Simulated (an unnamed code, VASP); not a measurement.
# One calculation of GaN, two programs

```
Ga N
1.0
     3.18900    0.00000    0.00000
    -1.59450    2.76176    0.00000
     0.00000    0.00000    5.15389
Ga N
2 2
Direct
  0.33333 0.66667 0.99957
  0.66667 0.33333 0.49957
  0.33333 0.66667 0.37743
  0.66667 0.33333 0.87743
```

Alike in both runs: functional LDA; k mesh 8 × 8 × 5; occupations gaussian, width 0.05 eV; no spin polarisation.

The unnamed code relaxed the structure, and its values are those at the end. VASP's run is a single point on that final structure, the one shown.

|  | VASP | unnamed code |
| --- | --- | --- |
| version | VASP 6.6.1 | unnamed code |
| potentials or method | VASP PAW LDA potentials, release 64 (Ga_d, N_h) | scalar-relativistic, plane waves, PAW |
| plane-wave cutoff (eV) | 1330 | 420 |
| valence electrons in the cell | 36 | 36 |

```csv
,VASP,unnamed code,unnamed code less VASP
pressure (GPa),-3.9,-5.1,-1.18
```

LDA's correlation is that of Perdew and Zunger in VASP and of Perdew and Wang (1992) in the unnamed code. The unnamed code's warnings: stress scf threshold loose.

Cost of the runs:

|  | unnamed code | VASP |
| --- | --- | --- |
| wall time | 2.7 s | not given |
| run on | 4 threads | 1 core |
| processor | Intel Xeon Platinum 8259CL (Skylake/Cascade Lake) | AMD EPYC 7571 |
| launch command | `dft run input.yaml --threads 4 --pin off --max-ram 10240MiB --backend cpu --events-out ev --progress --plain --runs-dir out` | `mpirun -np 1 vasp_std > vasp.out` |

Each run was timed once on a shared host, so it is rough. The unnamed code's time covers its whole relaxation, of 4 steps. The unnamed code was a development build.
